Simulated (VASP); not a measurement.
Input of a VASP 6.6.1 run:

INCAR

```
SYSTEM = CoSi2
PREC = Accurate ; ENCUT = 520
EDIFF = 1E-7 ; ISMEAR = 0
SIGMA = 0.15 ; LREAL = .False.
LASPH = .True. ; NELM = 80
ALGO = Normal ; ISIF = 2
LWAVE = .False. ; LCHARG = .False.
GGA = PE ; NBANDS = 16
```

File KPOINTS:

```
Automatic mesh
0
Gamma
  18 18 18
  0 0 0
```

Contents of POSCAR:

```
CoSi2
1.0
    0.0000000000      2.3876744660      3.3761716950
    2.3876744660      0.0000000000      3.3761716950
    2.3876744660      2.3876744660      0.0000000000
Co Si
1 2
Direct
    0.0000000000      0.0000000000      0.0000000000
    0.2500000000      0.2500000000      0.2500000000
    0.7500000000      0.7500000000      0.7500000000
```

Potentials or basis: VASP PAW PBE potentials, release 64 (Co, Si).

Command:

```bash
$ cat potpaw_PBE.64/Co/POTCAR potpaw_PBE.64/Si/POTCAR > POTCAR
$ mpirun -np 1 vasp_std > vasp.out
```

Question: Estimate the band gap on the k mesh.

Answer: Zero (an odd number of electrons rules out a gap without spin polarisation).

Question: Estimate the pressure.

Answer: 5.8 GPa.

Stress tensor (GPa, compression positive):
```
 17.74   0.00   0.00
  0.00  17.74   0.00
  0.00   0.00 -17.95
```

Caveat: the cell stands under pressure; the run has no spin polarisation. Spin polarisation is off, so any magnetic state and its effect on volume and gap are missing.

The PBE single point behind this (3 atoms in its input) took 5.9 min of wall time on one MPI rank of Intel Xeon Platinum 8375C (Ice Lake). The host was shared with other jobs, which can slow a run.
